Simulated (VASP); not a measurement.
## TePb: relaxation of volume and atoms at fixed shape with PBEsol

The system is TePb.

```
Te Pb
1.0
     0.00000    3.23100    3.23100
     3.23100    0.00000    3.23100
     3.23100    3.23100    0.00000
Te Pb
1 1
Direct
  0.50000 0.50000 0.50000
  0.00000 0.00000 0.00000
```

```json
{
 "Program": "VASP 6.6.1",
 "Task": "relaxation of volume and atoms at fixed shape",
 "Functional": "PBEsol",
 "Potentials or basis": "VASP PAW PBE potentials, release 64 (Te, Pb_d)",
 "Cutoff": "500 eV",
 "k mesh": "5 × 5 × 5",
 "Occupations": "gaussian, width 0.01 eV",
 "Spin": "no spin polarisation",
 "Dipole correction": "no",
 "Further INCAR settings": "ALGO = Normal; EDIFF = 1e-07; IBRION = 2; EDIFFG = -0.02; NSW = 80; ISIF = 8"
}
```

```json
{"Relaxed volume": "33.41 Å³/atom", "Relaxed cell": "a = 4.555 Å, b = 4.555 Å, c = 4.555 Å, α = 60.00°, β = 60.00°, γ = 60.00°", "Space group after relaxing (to 0.1 Å)": "Fm-3m (No. 225)", "Energy gained by relaxing": "0.4 meV/atom", "Ionic steps": "3", "Pressure after relaxing": "0.0 GPa"}
```

The path:
```csv
step,energy change (eV),largest force (eV/Å),pressure (GPa),volume (Å³)
1,0.0000,0.0000,-0.42,67.46
2,-0.0007,0.0000,0.15,66.60
3,-0.0008,0.0000,0.00,66.82
```

Final structure:
```yaml
crystal:
  lattice:
    - [0.00000, 3.22075, 3.22075]
    - [3.22075, 0.00000, 3.22075]
    - [3.22075, 3.22075, 0.00000]
  atoms:
    - { symbol: Te, position: [0.50000, 0.50000, 0.50000] }
    - { symbol: Pb, position: [0.00000, 0.00000, 0.00000] }
```

Levels at points of the mesh, in eV from the Fermi level:
| k point | band 7 | band 8 | band 9 | band 10 | band 11 | band 12 | band 13 | band 14 |
| --- | --- | --- | --- | --- | --- | --- | --- | --- |
| (0.00, 0.00, 0.00) | -5.48 | -1.26 | -1.26 | -1.26 | 4.18 | 4.18 | 4.18 | 5.85 |

Wall time 30 s on 1 thread of AMD EPYC 7R43 64-Core Processor (Zen 3) (shared host), peak memory 0.18 GiB.

Caveat: this odd mesh misses L, so gap, dielectric constants and Born charges aren't listed; the PAW data sets were made with another functional, which shifts forces and pressure a little; spin-orbit coupling is left out, which moves the levels of the heavy elements.
